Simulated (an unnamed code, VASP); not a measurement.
# One calculation of Ag, two programs

```
Ag
1.0
     0.00000    2.74992    2.74992
     2.74992    0.00000    2.74992
     2.74992    2.74992    0.00000
Ag
2
Cartesian
  -0.6875 -0.6875 -0.6875
  0.6875 0.6875 0.6875
```

Alike in both runs: task relaxation of cell and atoms; functional PBEsol; k mesh 13 × 13 × 13; occupations fermi-dirac, width 0.08 eV; no spin polarisation.

```csv
,VASP,unnamed code
version,VASP 6.6.1,unnamed code
potentials or method,"VASP PAW PBE potentials, release 64 (Ag)","PAW with the unnamed code's default frozen-core files, scalar-relativistic"
plane-wave cutoff (eV),600,420
valence electrons in the cell,22,38
```

|  | VASP | unnamed code | unnamed code less VASP |
| --- | --- | --- | --- |
| relaxed volume (Å³/atom) | 27.47 | 27.52 | +0.044 |
| relaxed cell length with the largest relative difference (Å) | 4.267 | 4.269 | +0.0023 |

VASP's potentials were made for PBE, not for PBEsol. VASP's potentials hold 22 valence electrons a cell and the unnamed code's 38, so a difference there can come from the potentials and not from the codes.

Noted on VASP's run: the volume moved by over 15 %.

Run times:

|  | VASP | unnamed code |
| --- | --- | --- |
| wall time | not given | 36 s |
| run on | 1 core | 1 thread |
| processor | Intel Xeon Platinum 8559C (Emerald Rapids) | Arm Neoverse V1 |
| launch command | `mpirun -np 1 vasp_std > vasp.out` | `dft run input.yaml --threads 1 --pin off --max-ram 2048MiB --backend cpu --events-out ev --progress --plain --runs-dir out` |

Each run was timed once on a shared host, so it is rough. The unnamed code's time covers its whole relaxation, of 9 steps. The unnamed code was a development build. These times show the scale of the cost.
